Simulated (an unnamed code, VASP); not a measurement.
LiBr: VASP beside the unnamed code

File INCAR:

```
SYSTEM = LiBr
ALGO     = Normal         ! electronic algorithm
EDIFF    = 1E-6           ! SCF threshold, eV
ENCUT    = 750            ! plane-wave cutoff, eV
GGA      = PE             ! functional
GGA_COMPAT= .False.      
ISIF     = 2              ! what is computed and relaxed
ISMEAR   = -1             ! smearing method
LASPH    = .True.         ! aspherical terms in the spheres
LCHARG   = .False.        ! write CHGCAR
LREAL    = .False.        ! projectors in reciprocal space
LWAVE    = .False.        ! write WAVECAR
NBANDS   = 12             ! bands
NELM     = 120            ! most SCF steps
PREC     = Accurate       ! precision mode
SIGMA    = 0.05           ! smearing width, eV
```

Contents of KPOINTS:

```
k-points
0
Gamma
  8 8 8
  0 0 0
```

POSCAR

```
LiBr
1.0
    0.0000000000      2.8045980100      2.8045980100
    2.8045980100      0.0000000000      2.8045980100
    2.8045980100      2.8045980100      0.0000000000
Br Li
1 1
Direct
    0.5000000000      0.5000000000      0.5000000000
    0.0000000000      0.0000000000      0.0000000000
```

input.yaml

```yaml
crystal:
  lattice:
    - [0.0, 2.80459801, 2.80459801]
    - [2.80459801, 0.0, 2.80459801]
    - [2.80459801, 2.80459801, 0.0]
  atoms:
    - { symbol: Br, position: [0.5, 0.5, 0.5] }
    - { symbol: Li, position: [0.0, 0.0, 0.0] }
kpoints:
  mp_grid: { grid: [8, 8, 8] }
scf:
  occupations: { method: fermi_dirac, width: 0.05 }
hamiltonian:
  xc: pbe
  pseudopotentials: { kind: all_electron, lapw: { basis_error: 0.0005 } }
output:
  forces: true
  stress: true
  eigenvalues: true
```

Change from the starting cell: volume scaled by 1.06.

Alike in both runs: task single point; functional PBE; k mesh 8 × 8 × 8; occupations fermi-dirac, width 0.05 eV; no spin polarisation.

```csv
,VASP,unnamed code
version,VASP 6.6.1,unnamed code
potentials or method,"VASP PAW PBE potentials, release 64 (Br, Li_sv), cutoff 750 eV","all-electron LAPW, scalar-relativistic"
```

VASP gave:

* gap on the k mesh at the Fermi level (eV): 4.70
* least direct gap on the mesh (eV): 4.70
* pressure (GPa): -1.3

Q: Which values does the unnamed code return?

A: gap on the k mesh at the Fermi level (eV): 4.70; least direct gap on the mesh (eV): 4.70; pressure (GPa): -1.2.

The unnamed code ran all-electron here, and VASP with PAW potentials.

Cost of the runs:

- unnamed code: 3.4 s of wall time on 1 thread of an Intel Xeon Platinum 8375C (Ice Lake), started by `dft run input.yaml --threads 1 --pin off --max-ram 2560MiB --backend cpu --events-out ev --progress --plain --runs-dir out`.

Each time is that of a single run on a host shared with other jobs, which can slow it. A time includes anything else that the run computed. The unnamed code was a development build. These times show the scale of the cost.
